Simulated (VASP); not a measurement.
Set up this calculation in VASP 6.6.1, as the native input.

* Task: single point
* Functional: PBE
* Potentials or basis: VASP PAW PBE potentials, release 64 (Pt, Cl)
* Cutoff: 500 eV
* k mesh: 6 × 6 × 4
* Occupations: gaussian, width 0.1 eV
* Spin: collinear spin
* Starting moments: [1.0, 1.0, 1.0, 1.0, 1.0, 1.0, 0.0, 0.0] μB
* Dipole correction: no
* Further INCAR settings: ALGO = Normal; EDIFF = 1e-06; NBANDS = 51

The structure of Pt3Cl lies in POSCAR:

```
Pt3Cl
1.0
    5.9320801776      0.0000000000      0.0000000000
   -2.9660400888      5.1373321311      0.0000000000
    0.0000000000      0.0000000000      4.7614096169
Pt Cl
6 2
Direct
    0.8330000000      0.6660000000      0.2500000000
    0.1670000000      0.8330000000      0.7500000000
    0.3340000000      0.1670000000      0.2500000000
    0.1670000000      0.3340000000      0.7500000000
    0.8330000000      0.1670000000      0.2500000000
    0.6660000000      0.8330000000      0.7500000000
    0.3333333333      0.6666666667      0.2500000000
    0.6666666667      0.3333333333      0.7500000000
```

One way to write it, as run:

INCAR

```
  PREC = Accurate
  ENCUT = 500
  EDIFF = 1E-6
  ISMEAR = 0
  SIGMA = 0.1
  LREAL = F
  LASPH = T
  NELM = 200
  ALGO = Normal
  ISIF = 2
  LWAVE = F
  LCHARG = F
  ISPIN = 2
  MAGMOM = 1 1 1 1 1 1 0 0
  LORBIT = 11
  LMAXMIX = 4
  GGA = PE
  NBANDS = 51
  GGA_COMPAT = F
```

KPOINTS

```
regular mesh
0
Gamma
  6 6 4
```

Potentials or basis: VASP PAW PBE potentials, release 64 (Pt, Cl).

Launch:

```sh
$ cat potpaw_PBE.64/Pt/POTCAR potpaw_PBE.64/Cl/POTCAR > POTCAR
$ mpirun -np 1 vasp_std > vasp.out
```

It gave:

```
Pressure                                              : -11.3 GPa
Largest force                                         : 0.670 eV/Å
Band gap on the k mesh                                : zero (filled and empty bands overlap)
Net moment                                            : 0.00 μB per cell
Valence electrons inside the program's atomic spheres : Pt 8.87; Cl 4.92
```

Caveat: the cell stands under tension; spin-orbit coupling is left out, which moves the levels of the heavy elements.

It took 13 min on 1 thread of Intel Xeon 8259CL (shared host), peak memory 0.43 GiB.
